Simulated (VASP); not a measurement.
Set up this calculation in VASP 6.6.1, as the native input.

* Task: single point
* Functional: PBE
* Potentials or basis: VASP PAW PBE potentials, release 64 (Hg)
* Cutoff: 520 eV
* k mesh: 12 × 12 × 12
* Occupations: fermi-dirac, width 0.05 eV
* Spin: no spin polarisation
* Dipole correction: no
* Further INCAR settings: ALGO = Normal; EDIFF = 1e-06; NBANDS = 19

The structure of Hg lies in POSCAR:

```
Hg
1.0
    0.0000000000      2.8582037187      2.8582037187
    2.8582037187      0.0000000000      2.8582037187
    2.8582037187      2.8582037187      0.0000000000
Hg
2
Direct
   -0.1250000000     -0.1250000000     -0.1250000000
    0.1250000000      0.1250000000      0.1250000000
```

The input as run:

INCAR

```
SYSTEM = Hg
ALGO = Normal ; EDIFF = 1E-6
ENCUT = 520 ; GGA = PE
ISIF = 2 ; ISMEAR = -1
LASPH = .True. ; LCHARG = .False.
LREAL = .False. ; LWAVE = .False.
NBANDS = 19 ; NELM = 100
PREC = Accurate ; SIGMA = 0.05
```

KPOINTS

```
k-points
0
Gamma
  12 12 12
  0 0 0
```

Potentials or basis: VASP PAW PBE potentials, release 64 (Hg).

The run is started by

```console
$ cat potpaw_PBE.64/Hg/POTCAR > POTCAR
$ mpirun -np 1 vasp_std > vasp.out
```

It gave:

The pressure is 42.3 GPa and the band gap on the k mesh is zero (bands 12 and 13 overlap by 7.98 eV).

Caveat: the cell stands under pressure; spin-orbit coupling is left out, which moves the levels of the heavy elements.

Run time: 100 s on 1 thread of Intel(R) Xeon(R) Platinum 8275CL CPU @ 3.00GHz (Skylake/Cascade Lake), on a shared host, peak memory 0.2 GiB.
